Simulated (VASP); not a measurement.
# Mg: single point with PBE

Crystal: Mg.

```
CELL_PARAMETERS angstrom
-2.66560 2.66560 1.41227
2.66560 -2.66560 1.41227
2.66560 2.66560 -1.41227
ATOMIC_POSITIONS crystal
Mg 0.62500 0.87500 0.75000
Mg 0.37500 0.12500 0.25000
```

- Program: VASP 6.6.1
- Task: single point
- Functional: PBE
- Potentials or basis: VASP PAW PBE potentials, release 64 (Mg)
- Cutoff: 520 eV
- k mesh: 16 × 16 × 16
- Occupations: fermi-dirac, width 0.05 eV
- Spin: no spin polarisation

```
Pressure               : 10.4 GPa
Band gap on the k mesh : zero (bands 2 and 3 overlap by 5.95 eV)
```

Levels at points of the mesh, in eV from the Fermi level:
```
           k point  band 1  band 2  band 3  band 4  band 5  band 6
(0.00, 0.00, 0.00)   -7.55    2.01    2.01    2.66    3.77    9.86
(0.50, 0.00, 0.00)   -1.93   -1.44    2.82    2.91    3.07    4.23
(0.50, 0.50, 0.00)   -4.93   -4.93    4.25    4.25    5.71    5.71
(0.50, 0.50, 0.50)   -2.53   -2.53   -2.23   -2.23    9.80    9.80
```

It took 120 s on 1 thread of Intel(R) Xeon(R) Platinum 8488C (Sapphire Rapids) (shared host), peak memory 0.26 GiB.

Caveat: the cell stands under pressure.
